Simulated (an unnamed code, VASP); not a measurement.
**Two plane-wave programs on Sn**

The input POSCAR:

```
Sn
1.0
    0.0000000000      3.1470562685      3.1470562685
    3.1470562685      0.0000000000      3.1470562685
    3.1470562685      3.1470562685      0.0000000000
Sn
2
Direct
    0.5000000000      0.5000000000      0.5000000000
    0.7500000000      0.7500000000      0.7500000000
```

The input INCAR.step1:

```
ALGO = Normal
EDIFF = 1E-4
ENCUT = 520
GGA = PE
ISMEAR = -1
LASPH = True
LCHARG = False
LREAL = False
LWAVE = True
NBANDS = 21
NELM = 100
PREC = Accurate
SIGMA = 0.1
```

The input INCAR.step2:

```
ALGO = Normal
EDIFF = 1E-6
ENCUT = 520
ISIF = 2
ISMEAR = -1
ISTART = 1
LASPH = True
LCHARG = False
LMIXTAU = True
LREAL = False
LWAVE = False
METAGGA = R2SCAN
NBANDS = 21
NELM = 100
PREC = Accurate
SIGMA = 0.1
```

Contents of KPOINTS:

```
k-points
0
Gamma
  14 14 14
```

Input for the unnamed code:

```yaml
crystal:
  lattice:
    - [0.0, 3.1470562685, 3.1470562685]
    - [3.1470562685, 0.0, 3.1470562685]
    - [3.1470562685, 3.1470562685, 0.0]
  atoms:
    - { symbol: Sn, position: [0.5, 0.5, 0.5] }
    - { symbol: Sn, position: [0.75, 0.75, 0.75] }
hamiltonian:
  xc: r2scan
  pseudopotentials:
    kind: paw
    paw:
      Sn: "pseudopotentials/Sn.paw"
basis:
  ecutwfc: 500
  fft_grid_basis: typed
kpoints:
  mp_grid: { grid: [14, 14, 14], shift: [0, 0, 0] }
magnetization:
  spin_polarized: false
scf:
  occupations: { method: fermi_dirac, width: 0.1 }
output:
  stress: true
```

Alike in both runs: task single point; functional r2SCAN; k mesh 14 × 14 × 14; occupations fermi-dirac, width 0.1 eV; no spin polarisation.

|  | VASP | unnamed code |
| --- | --- | --- |
| version | VASP 6.6.1 | unnamed code |
| potentials or method | VASP PAW PBE potentials, release 64 (Sn_d) | plane waves (500 eV) with PAW, scalar-relativistic |
| plane-wave cutoff (eV) | 520 | 500 |
| valence electrons in the cell | 28 | 28 |

|  | VASP | unnamed code | unnamed code less VASP |
| --- | --- | --- | --- |
| pressure (GPa) | 7.4 | 7.4 | 0.00 |

VASP's potentials were made for PBE, not for r2SCAN.
